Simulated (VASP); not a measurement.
A run of VASP 6.6.1 is set up as follows.

File INCAR:

```
ALGO = Normal
EDIFF = 1E-6
ENCUT = 520
GGA = PS
ISIF = 2
ISMEAR = 0
LASPH = T
LCHARG = T
LELF = T
LREAL = F
LVHAR = T
LWAVE = F
NBANDS = 21
NELM = 100
PREC = Accurate
SIGMA = 0.15
```

KPOINTS

```
k-points
0
Gamma
  18 18 18
```

Contents of POSCAR:

```
Ge
1.0
    0.0000000000      2.8378807263      2.8378807263
    2.8378807263      0.0000000000      2.8378807263
    2.8378807263      2.8378807263      0.0000000000
Ge
2
Direct
    0.5000000000      0.5000000000      0.5000000000
    0.7500000000      0.7500000000      0.7500000000
```

Potentials or basis: VASP PAW PBE potentials, release 64 (Ge_d).

The run is started by

```sh
$ cat potpaw_PBE.64/Ge_d/POTCAR > POTCAR
$ mpirun -np 1 vasp_std > vasp.out
```

Problem. What does it give for the pressure?

Solution. -0.1 GPa.

Problem. Estimate the band gap on the k mesh.

Solution. Zero (filled and empty bands touch).

Caveat: semilocal functionals underestimate gaps, and a narrow one can read as zero; the PAW data sets were made with another functional, which shifts forces and pressure a little.

**What was measured.**

From “Electronic and optical properties of SixGe1-x-ySny alloys lattice-matched to Ge”, 2021, arxiv:2109.02782, for a bulk crystal of Ge at 300 K: band gap 0.807 eV (direct).

Measured gap of Ge: 0.807 eV (direct; 300 K; “Electronic and optical properties of SixGe1-x-ySny alloys lattice-matched to Ge”, 2021, arxiv:2109.02782). This calculation gives 0.00 eV (-0.81 eV). 3 values of this kind are on record (0.666 to 0.807 eV); this one was drawn at random among those near their median. Spin-orbit coupling on Ge is left out. The value is that of PBEsol on a finite k mesh, which can miss the band edges, without temperature or zero-point motion. Semilocal functionals fall short of measured gaps as a rule.

Run time: the PBEsol single point behind this (2 atoms in its input) took 4.3 min (wall time) on one MPI rank of AMD EPYC 7571. The host was shared with other jobs, which can slow a run.
